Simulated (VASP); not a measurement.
# WS2 in VASP: single point with LDA

Aim: the single point of WS2 with LDA.

All numbers are computed with VASP 6.6.1; they aren't measurements. Logs are shortened: lines on timing, memory, paths and dates and some standing lists are left out, and cuts for length are marked.

**1. The cell of the first run**

The cell holds a sheet with vacuum, 3 atoms: a = 3.126 Å, b = 3.126 Å, c = 30.080 Å, α = 90.00°, β = 90.00°, γ = 120.00°.

**2. Single point, LDA**

Contents of INCAR:

```
  ALGO = Normal
  DIPOL = 0.5 0.5 0.285
  EDIFF = 1E-6
  ENCUT = 400
  GGA_COMPAT = F
  IDIPOL = 3
  ISIF = 2
  ISMEAR = 0
  LASPH = T
  LCHARG = F
  LDIPOL = T
  LREAL = F
  LWAVE = F
  NBANDS = 20
  NELM = 120
  NELMDL = -8
  PREC = Accurate
  SIGMA = 0.03
```

Contents of KPOINTS:

```
k-points
0
Gamma
  12 12 1
```

Contents of POSCAR:

```
WS2
1.0
    3.1258061557      0.0000000000      0.0000000000
   -1.5629030778      2.7070275381      0.0000000000
    0.0000000000      0.0000000000     30.0800000023
S W
2 1
Direct
    0.6666666667      0.3333333333      0.2330324750
    0.6666666667      0.3333333333      0.3367813547
    0.3333333333      0.6666666667      0.2849069149
```

Potentials or basis: VASP PAW LDA potentials, release 64 (S, W_sv).

Launch:

```bash
$ cat potpaw_LDA.64/S/POTCAR potpaw_LDA.64/W_sv/POTCAR > POTCAR
$ mpirun -np 1 vasp_std > vasp.out
```

OUTCAR:

```text
EDIFF = 1E-6
   ENCUT = 400
   ISIF = 2
   ISMEAR = 0
   LASPH = T
   LREAL = F
   NELM = 120
   NELMDL = -8
   PREC = Accurate

 ion  position               nearest neighbor table
   1  0.667  0.333  0.233-   3 2.39   3 2.39   3 2.39
   2  0.667  0.333  0.337-   3 2.39   3 2.39   3 2.39
   3  0.333  0.667  0.285-   2 2.39   2 2.39   2 2.39   1 2.39   1 2.39   1 2.39

  LATTYP: Found a hexagonal cell.
 ALAT       =     3.1258061557
 C/A-ratio  =     9.6231175268

  Lattice vectors:

 A1 = (   3.1258061557,   0.0000000000,   0.0000000000)
 A2 = (  -1.5629030778,   2.7070275381,   0.0000000000)
 A3 = (   0.0000000000,   0.0000000000,  30.0800000023)

Analysis of symmetry for initial positions (statically):
=====================================================================
 Subroutine PRICEL returns:
 Original cell was already a primitive cell.

 Routine SETGRP: Setting up the symmetry group for a
 hexagonal supercell.

 Subroutine GETGRP returns: Found 12 space group operations
 (whereof  6 operations were pure point group operations)
 out of a pool of 24 trial point group operations.

The static configuration has the point symmetry C_3v.
 The point group associated with its full space group is D_3h.

Analysis of symmetry for dynamics (positions and initial velocities):
=====================================================================
 Subroutine PRICEL returns:
 Original cell was already a primitive cell.

 Routine SETGRP: Setting up the symmetry group for a
 hexagonal supercell.

 Subroutine GETGRP returns: Found 12 space group operations
 (whereof  6 operations were pure point group operations)
 out of a pool of 24 trial point group operations.

The dynamic configuration has the point symmetry C_3v.
 The point group associated with its full space group is D_3h.

 Subroutine INISYM returns: Found 12 space group operations
 (whereof  6 operations are pure point group operations),
 and found     1 'primitive' translations

----------------------------------------------------------------------------------------

                                     Primitive cell

  volume of cell :     254.5262

  direct lattice vectors                    reciprocal lattice vectors
     3.125806156  0.000000000  0.000000000     0.319917471  0.184704438  0.000000000
    -1.562903078  2.707027538  0.000000000     0.000000000  0.369408876  0.000000000
     0.000000000  0.000000000 30.080000002     0.000000000  0.000000000  0.033244681

  length of vectors
     3.125806156  3.125806156 30.080000002     0.369408876  0.369408876  0.033244681

  position of ions in fractional coordinates (direct lattice)
     0.666666667  0.333333333  0.233032475
     0.666666667  0.333333333  0.336781355
     0.333333333  0.666666667  0.284906915

  ion indices of the primitive-cell ions
   primitive index   ion index
                 1           1
                 2           2
                 3           3

----------------------------------------------------------------------------------------

 KPOINTS: k-points

Automatic generation of k-mesh.
 Grid dimensions read from file:
 generate k-points for:   12   12    1

 Generating k-lattice:

  Cartesian coordinates                     Fractional coordinates (reciprocal lattice)
     0.026659789  0.015392036  0.000000000     0.083333333  0.000000000  0.000000000
     0.000000000  0.030784073  0.000000000     0.000000000  0.083333333  0.000000000
     0.000000000  0.000000000  0.033244681     0.000000000  0.000000000  1.000000000

  Length of vectors
     0.030784073  0.030784073  0.033244681

  Shift w.r.t. Gamma in fractional coordinates (k-lattice)
     0.000000000  0.000000000  0.000000000

 Subroutine IBZKPT returns following result:
 ===========================================

 Found     19 irreducible k-points:

 Following reciprocal coordinates:
            Coordinates               Weight
  0.000000  0.000000  0.000000      1.000000
  0.083333  0.000000  0.000000      6.000000
  0.166667  0.000000  0.000000      6.000000
  0.250000  0.000000  0.000000      6.000000
  0.333333  0.000000  0.000000      6.000000
  0.416667  0.000000  0.000000      6.000000
[... 11 lines left out ...]
  0.333333  0.250000  0.000000     12.000000
  0.333333  0.333333  0.000000      2.000000
   k-points           NKPTS =     19   k-points in BZ     NKDIM =     19   number of bands    NBANDS=     20
   number of dos      NEDOS =    301   number of ions     NIONS =      3
   total plane-waves  NPLWV =  78400
   dimension x,y,z NGX =    20 NGY =   20 NGZ =  196
   dimension x,y,z NGXF=    40 NGYF=   40 NGZF=  392
   ions per type =               2   1
   NGX,Y,Z   is equivalent  to a cutoff of  10.64, 10.64, 10.83 a.u.
   NGXF,Y,Z  is equivalent  to a cutoff of  21.27, 21.27, 21.67 a.u.
 SYSTEM =  unknown system
   PREC   = accura    normal or accurate (medium, high low for compatibility)
   ISTART =      0    job   : 0-new  1-cont  2-samecut
   ICHARG =      2    charge: 1-file 2-atom 10-const
   ISPIN  =      1    spin polarized calculation?
   LNONCOLLINEAR =      F non collinear calculations
   LSORBIT =      F    spin-orbit coupling
   LASPH  =      T    aspherical Exc in radial PAW
   ENCUT  =  400.0 eV  29.40 Ry    5.42 a.u.   5.10  5.10 49.05*2*pi/ulx,y,z
   NELM   =    120;   NELMIN=  2; NELMDL= -8     # of ELM steps
   EDIFF  = 0.1E-05   stopping-criterion for ELM
   LREAL  =      F    real-space projection
   EDIFFG = 0.1E-04   stopping-criterion for IOM
   NSW    =      0    number of steps for IOM
   IBRION =     -1    ionic relax: 0-MD 1-quasi-New 2-CG
   NFREE  =      0    steps in history (QN), initial steepest desc. (CG)
   ISIF   =      2    stress and relaxation
   ISYM   =      2    0-nonsym 1-usesym 2-fastsym
   POTIM  = 0.5000    time-step for ionic-motion
   TEBEG  =    0.0;   TEEND  =   0.0 temperature during run
   PSTRESS=    0.0 pullay stress
   NELECT =      26.0000    total number of electrons
   NUPDOWN=      -1.0000    fix difference up-down
   EMIN   =  10.00;   EMAX   =-10.00  energy-range for DOS
   EFERMI =   0.00;   METHOD = LEGACY
   ISMEAR =     0;   SIGMA  =   0.03  broadening in eV -4-tet -1-fermi 0-gaus
   EFERMI_NEDOS =   21; number of points for ismear=-14 and -15
   IALGO  =     38    algorithm
   IMIX   =      4    mixing-type and parameters
     AMIX     =   0.40;   BMIX     =  1.00
     AMIX_MAG =   1.60;   BMIX_MAG =  1.00
  volume/ion in A,a.u.               =      84.84       572.54
  Fermi-wavevector in a.u.,A,eV,Ry     =   0.765282  1.446174  7.968351  0.585657
  Thomas-Fermi vector in A             =   1.865369
   LORBIT       =      0    0 simple, 1 ext, 2 COOP (PROOUT), +10 PAW based schemes
   GGA     = CA    functional components
   LHFCALC =     F    Hartree Fock is set to
   AEXX    =    0.0000 exact exchange contribution
   IVDW    =     0    specifies the selected vdW correction
   LEPSILON=     F    determine dielectric tensor
   LRPA    =     F    only Hartree local field effects (RPA)
 non-spin polarized calculation
 Gauss-broadening in eV      SIGMA  =   0.03
  energy-cutoff  :      400.00
  volume of cell :      254.53
 maximum number of plane-waves:      4655
   NGX = 11   NGY = 11   NGZ = 99

 dipolmoment           0.000000      0.000000     -0.000022 electrons x Angstroem

 number of electron      26.0000003 magnetization

 dipolmoment           0.000000      0.000000      0.000011 electrons x Angstroem

 Free energy of the ion-electron system (eV)
  ---------------------------------------------------
  ext. energy  EPLUGINS =         0.00000000
  ---------------------------------------------------
  free energy    TOTEN  =       -26.15117557 eV

  energy without entropy =      -26.15117557  energy(sigma->0) =      -26.15117557

 E-fermi :  -3.1277     XC(G=0):  -2.6902

 val. band max:       -3.3023324870   @ k =   0.3333   0.3333   0.0000
 cond. band min:      -1.3054218763   @ k =   0.3333   0.3333   0.0000
 fundamental gap:      1.9969106107
 Fermi energy:        -3.1276712607

 k-point     1 :       0.0000    0.0000    0.0000
  band No.  band energies     occupation
      1     -76.7456      2.00000
      2     -41.3095      2.00000
      3     -41.0861      2.00000
      4     -41.0861      2.00000
      5     -18.2041      2.00000
      6     -16.4650      2.00000
[... 12 lines left out ...]
     19       2.2445      0.00000
     20       2.5232      0.00000

 k-point     2 :       0.0833    0.0000    0.0000
  band No.  band energies     occupation
      1     -76.7440      2.00000
      2     -41.3043      2.00000
      3     -41.1147      2.00000
      4     -41.0927      2.00000
      5     -18.0793      2.00000
      6     -16.4205      2.00000
[... 12 lines left out ...]
     19       2.3868      0.00000
     20       2.7765      0.00000

 k-point     3 :       0.1667    0.0000    0.0000
  band No.  band energies     occupation
      1     -76.7399      2.00000
      2     -41.2900      2.00000
      3     -41.1922      2.00000
      4     -41.1106      2.00000
      5     -17.7238      2.00000
      6     -16.2939      2.00000
[... 12 lines left out ...]
     19       2.7978      0.00000
     20       3.2308      0.00000

 k-point     4 :       0.2500    0.0000    0.0000
  band No.  band energies     occupation
      1     -76.7342      2.00000
      2     -41.2964      2.00000
      3     -41.2705      2.00000
      4     -41.1350      2.00000
      5     -17.1942      2.00000
      6     -16.1077      2.00000
[... 314 lines left out ...]
 k-point    18 :       0.3333    0.2500    0.0000
  band No.  band energies     occupation
      1     -76.7208      2.00000
      2     -41.4284      2.00000
      3     -41.3042      2.00000
      4     -41.2242      2.00000
      5     -15.6082      2.00000
      6     -15.5285      2.00000
[... 12 lines left out ...]
     19       4.6134      0.00000
     20       5.8528      0.00000

 k-point    19 :       0.3333    0.3333    0.0000
  band No.  band energies     occupation
      1     -76.7200      2.00000
      2     -41.3956      2.00000
      3     -41.3545      2.00000
      4     -41.2215      2.00000
      5     -15.5025      2.00000
      6     -15.4807      2.00000
[... 12 lines left out ...]
     19       3.9636      0.00000
     20       6.0099      0.00000

------------------------ aborting loop because EDIFF is reached ----------------------------------------

 vacuum level on the upper side and lower side of the slab       (xc-potential included)        -0.007        -0.008

  FORCE on cell =-STRESS in cart. coord.  units (eV):
  Direction    XX          YY          ZZ          XY          YZ          ZX
  --------------------------------------------------------------------------------------
  -------------------------------------------------------------------------------------
  Total        0.1209995      0.1209995      0.1251120      0.0000000      0.0000000      0.0000000
  in kB        0.7616611      0.7616611      0.7875477      0.0000000      0.0000000      0.0000000
  external PRESSURE =       0.7702900 kB  Pullay stress =       0.0000000 kB

 VOLUME and BASIS-vectors are now :
 -----------------------------------------------------------------------------
  energy-cutoff  :      400.00
  volume of cell :      254.53
      direct lattice vectors                 reciprocal lattice vectors
     3.125806156  0.000000000  0.000000000     0.319917471  0.184704438  0.000000000
    -1.562903078  2.707027538  0.000000000     0.000000000  0.369408876  0.000000000
     0.000000000  0.000000000 30.080000002     0.000000000  0.000000000  0.033244681

 POSITION                                       TOTAL-FORCE (eV/Angst)
 -----------------------------------------------------------------------------------
      1.56290      0.90234      7.00962         0.000000      0.000000     -0.049017
      1.56290      0.90234     10.13038        -0.000000      0.000000      0.049017
     -0.00000      1.80469      8.57000        -0.000000      0.000000      0.000000
 -----------------------------------------------------------------------------------
    total drift:                                0.000001     -0.000000      0.000370

  FREE ENERGIE OF THE ION-ELECTRON SYSTEM (eV)
  ---------------------------------------------------
  free  energy   TOTEN  =       -26.1511755731 eV

  energy  without entropy=      -26.1511755731  energy(sigma->0) =      -26.15117557

 vacuum level on the upper side and lower side of the slab         2.625         2.625
```

It took 72 s on 1 thread of Intel Xeon 8481C, shared host; peak memory 0.24 GiB.

What came out:

```yaml
Free_energy: -26.1512 eV
Largest_force: 0.049 eV/Å
Band_gap_on_the_k_mesh: 2.00 eV
```

Forces in eV/Å, atoms in the order of the input:
```
S    0.000  0.000 -0.049
S    0.000  0.000  0.049
W    0.000  0.000  0.000
```

Caveat: spin-orbit coupling is left out, which moves the levels of the heavy elements.
